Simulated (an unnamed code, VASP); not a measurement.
## Zn3SnO3 in VASP and in the unnamed code

The input INCAR:

```
SYSTEM = Zn3SnO3
PREC     = Accurate       ! precision mode
ENCUT    = 600            ! plane-wave cutoff, eV
EDIFF    = 1E-7           ! SCF threshold, eV
ISMEAR   = 0              ! smearing method
SIGMA    = 0.2            ! smearing width, eV
LREAL    = .FALSE.        ! projectors in reciprocal space
LASPH    = .TRUE.         ! aspherical terms in the spheres
NELM     = 80             ! most SCF steps
ALGO     = Normal         ! electronic algorithm
ISIF     = 3              ! what is computed and relaxed
LWAVE    = .FALSE.        ! write WAVECAR
LCHARG   = .FALSE.        ! write CHGCAR
GGA      = PE             ! functional
IBRION   = 2              ! ionic algorithm
NSW      = 36             ! ionic steps
EDIFFG   = -0.08          ! ionic threshold
```

File KPOINTS:

```
Automatic mesh
0
G
  3 3 4
  0 0 0
```

POSCAR

```
Zn3SnO3
1.0
    5.7730478900      0.0000000000      0.0000000000
   -2.8865239400      4.9996061300      0.0000000000
    0.0000000000      0.0000000000      3.9880789700
Zn Sn O
3 1 3
Direct
    0.5000000000      0.0000000000      0.5000000000
    0.0000000000      0.5000000000      0.5000000000
    0.5000000000      0.5000000000      0.5000000000
    0.0000000000      0.0000000000      0.0000000000
    0.5000000000      0.0000000000      0.0000000000
    0.0000000000      0.5000000000      0.0000000000
    0.5000000000      0.5000000000      0.0000000000
```

Input for the unnamed code:

```yaml
crystal:
  lattice:
    - [5.77304789, 0.0, 0.0]
    - [-2.88652394, 4.99960613, 0.0]
    - [0.0, 0.0, 3.98807897]
  atoms:
    - { symbol: Zn, position: [0.5, 0.0, 0.5] }
    - { symbol: Zn, position: [0.0, 0.5, 0.5] }
    - { symbol: Zn, position: [0.5, 0.5, 0.5] }
    - { symbol: Sn, position: [0.0, 0.0, 0.0] }
    - { symbol: O, position: [0.5, 0.0, 0.0] }
    - { symbol: O, position: [0.0, 0.5, 0.0] }
    - { symbol: O, position: [0.5, 0.5, 0.0] }
basis:
  ecutwfc: 420
kpoints:
  mp_grid: { grid: [3, 3, 4] }
hamiltonian:
  xc: pbe
scf:
  occupations: { method: gaussian, width: 0.2 }
  lower_state_search: "off"
output:
  forces: true
  stress: true
  eigenvalues: true
relax:
  adjacent_minimum: "off"
  f_tol: 0.08
  max_steps: 16
  cell: { stress_tol: 0.8 }
```

Alike in both runs: task relaxation of cell and atoms; functional PBE; k mesh 3 × 3 × 4; occupations gaussian, width 0.2 eV; no spin polarisation.

|  | VASP | unnamed code |
| --- | --- | --- |
| version | VASP 6.6.1 | unnamed code |
| potentials or method | VASP PAW PBE potentials, release 64 (Zn, Sn_d, O) | scalar-relativistic, plane waves, PAW |
| plane-wave cutoff (eV) | 600 | 420 |
| valence electrons in the cell | 68 | 68 |

VASP gave:

- gap on the k mesh at the Fermi level, each at its own relaxed structure (eV): none
- relaxed volume (Å³/atom): 16.68
- relaxed length of the cell vector where the two differ most in proportion (Å): 3.596

Estimate the unnamed code's values.

gap on the k mesh at the Fermi level, each at its own relaxed structure (eV): none; relaxed volume (Å³/atom): 16.49; relaxed length of the cell vector where the two differ most in proportion (Å): 3.581.

A gap of «none» marks a metal or a gap that the smearing closes.

The k mesh is coarse, so the values compare programs but aren't converged.

Cost of the runs:

|  | VASP | unnamed code |
| --- | --- | --- |
| wall time | not given | 66 s |
| run on | 1 core | 1 thread |
| processor | AMD EPYC 9R45 (Zen 5) | Intel Xeon at 2.5 GHz (Skylake/Cascade Lake) |
| launch command | `mpirun -np 1 vasp_std > vasp.out` | `dft run input.yaml --threads 1 --pin off --max-ram 2560MiB --backend cpu --events-out ev --progress --plain --runs-dir out` |

Each time is that of a single run on a shared host, so it is rough. The unnamed code's time covers its whole relaxation, of 6 steps. The unnamed code was a development build.
